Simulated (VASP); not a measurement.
# GaAs: single point with LDA

The system is GaAs.

```
Ga As
1.0
     0.00000    2.88333    2.88333
     2.88333    0.00000    2.88333
     2.88333    2.88333    0.00000
Ga As
1 1
Direct
  0.00000 0.00000 0.00000
  0.75000 0.75000 0.75000
```

```json
{
 "Program": "VASP 6.6.1",
 "Task": "single point",
 "Functional": "LDA",
 "Potentials or basis": "VASP PAW LDA potentials, release 64 (Ga_d, As)",
 "Cutoff": "500 eV",
 "k mesh": "12 × 12 × 12",
 "Occupations": "gaussian, width 0.02 eV",
 "Spin": "no spin polarisation"
}
```

```yaml
Pressure: -5.0 GPa
Band_gap_on_the_k_mesh: zero (filled and empty bands touch)
```

Levels at points of the mesh, in eV from the Fermi level:
```
           k point  band 7  band 8  band 9  band 10  band 11  band 12
(0.00, 0.00, 0.00)   -0.11   -0.01   -0.01    -0.01     3.65     3.65
(0.50, 0.00, 0.00)   -6.39   -1.07   -1.07     0.70     4.55     4.55
(0.50, 0.50, 0.00)   -6.61   -2.49   -2.49     1.44     1.57     9.57
```

Wall time 39 s on 1 thread of Intel Xeon 8481C, with other jobs on the host, peak memory 0.19 GiB.

Caveat: the cell stands under tension; semilocal functionals underestimate gaps, and a narrow one can read as zero.
